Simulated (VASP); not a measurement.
A run of VASP 6.6.1 is set up as follows.

Contents of INCAR:

```
PREC = Accurate
ENCUT = 600
EDIFF = 1E-6
ISMEAR = 0
SIGMA = 0.1
LREAL = F
LASPH = T
NELM = 100
ALGO = Normal
ISIF = 3
LWAVE = F
LCHARG = F
GGA = PE
IBRION = 2
NSW = 90
EDIFFG = -0.04
```

Contents of KPOINTS:

```
Automatic mesh
0
Gamma
  4 4 4
```

Contents of POSCAR:

```
Ti3H
1.0
    3.8907987800      0.0000000000      0.0000000000
    0.0000000000      3.8907987800      0.0000000000
    0.0000000000      0.0000000000      3.8907987800
Ti H
3 1
Direct
    0.0000000000      0.5000000000      0.5000000000
    0.5000000000      0.0000000000      0.5000000000
    0.5000000000      0.5000000000      0.0000000000
    0.5000000000      0.5000000000      0.5000000000
```

Potentials or basis: VASP PAW PBE potentials, release 64 (Ti_sv, H).

Run with:

```bash
$ cat potpaw_PBE.64/Ti_sv/POTCAR potpaw_PBE.64/H/POTCAR > POTCAR
$ mpirun -np 1 vasp_std > vasp.out
```

Task: What does it give for the band gap on the k mesh?

Result: Zero (an odd number of electrons rules out a gap without spin polarisation).

Task: What does it give for the space group after relaxing (to 0.1 Å)?

Result: Pm-3m (No. 221).

The path:
| step | energy change (eV) | largest force (eV/Å) | pressure (GPa) | volume (Å³) |
| --- | --- | --- | --- | --- |
| 1 | 0.0000 | 0.0000 | 5.87 | 58.90 |
| 2 | -0.0616 | 0.0000 | -1.33 | 63.62 |
| 3 | -0.0656 | 0.0000 | 0.00 | 62.63 |

Caveat: the k points lie up to 0.40 Å⁻¹ apart in the final cell, too coarse for converged energies and pressures of a metal.

Cost: a run of the PBE cell relaxation behind this (4 atoms in its input) took 26 s of wall time on one MPI rank of Intel Xeon 8481C. The host was shared with other jobs, which can slow a run.
